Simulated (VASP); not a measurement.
Here is a VASP 6.6.1 calculation.

Contents of INCAR:

```
SYSTEM = CoSi2
ALGO = Normal ; EDIFF = 1E-6
ENCUT = 520 ; GGA = PE
ISIF = 2 ; ISMEAR = 0
LASPH = .True. ; LCHARG = .False.
LREAL = .False. ; LWAVE = .False.
NBANDS = 36 ; NELM = 60
PREC = Accurate ; SIGMA = 0.15
```

KPOINTS

```
k-points
0
Gamma
  14 14 5
  0 0 0
```

POSCAR

```
CoSi2
1.0
    2.6799390577     -2.6799390577      0.0000000000
    2.6799390577      0.0000000000     -2.6799390577
    8.8239797305      8.8239797305      8.8239797305
Co Si
3 6
Direct
    1.0000000000      0.0000000000      0.5821227325
    0.3333333333      0.3333333333      0.3796487816
    0.6666666667      0.6666666667      0.1771748307
    0.6666666667      0.6666666667      0.3290302939
    1.0000000000      0.0000000000      0.1265563430
    0.3333333333      0.3333333333      0.5315042447
    0.6666666667      0.6666666667      0.0253193676
    1.0000000000      1.0000000000      0.4302672693
    0.3333333333      0.3333333333      0.2277933184
```

Potentials or basis: VASP PAW PBE potentials, release 64 (Co, Si).

Run with:

```console
$ cat potpaw_PBE.64/Co/POTCAR potpaw_PBE.64/Si/POTCAR > POTCAR
$ mpirun -np 1 vasp_std > vasp.out
```

(1) Predict the largest force.

(2) What does it give for the pressure?

## Answers

(1) 0.777 eV/Å.

(2) -2.9 GPa.

Caveat: the cell differs from its parent crystal (the distance across one plane changed); the run has no spin polarisation.

Time and hardware: the PBE single point behind this (9 atoms in its input) took 18 min (wall time) on one MPI rank of Intel Xeon Platinum 8488C (Sapphire Rapids). The host was shared with other jobs, which can slow a run.
